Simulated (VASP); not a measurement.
A run of VASP 6.6.1:

The input INCAR:

```
PREC = Accurate ; ENCUT = 500
EDIFF = 1E-6 ; ISMEAR = -1
SIGMA = 0.1 ; LREAL = False
LASPH = True ; NELM = 120
ALGO = Normal ; ISIF = 2
LWAVE = False ; LCHARG = True
GGA = PE ; LELF = True
LVHAR = True ; NBANDS = 16
GGA_COMPAT = False
```

KPOINTS

```
regular mesh
0
Gamma
  10 10 8
```

The input POSCAR:

```
TiB2
1.0
    3.0292000000      0.0000000000      0.0000000000
   -1.5146000000      2.6233600000      0.0000000000
    0.0000000000      0.0000000000      3.2284000000
Ti B
1 2
Direct
    0.0000000000      0.0000000000      0.0000000000
    0.3333333333      0.6666666667      0.5000000000
    0.6666666667      0.3333333333      0.5000000000
```

Potentials or basis: VASP PAW PBE potentials, release 64 (Ti_sv, B).

The run is started by

```sh
$ cat potpaw_PBE.64/Ti_sv/POTCAR potpaw_PBE.64/B/POTCAR > POTCAR
$ mpirun -np 1 vasp_std > vasp.out
```

Hardware: 1 thread of Intel(R) Xeon(R) Processor (Emerald Rapids), on a shared host.

**Question.** Estimate the wall time of this run.

**Answer.** It took 22 s on 1 thread of Intel(R) Xeon(R) Processor (Emerald Rapids) (shared host), peak memory 0.15 GiB. Counts: scf iterations 13, k points 70.
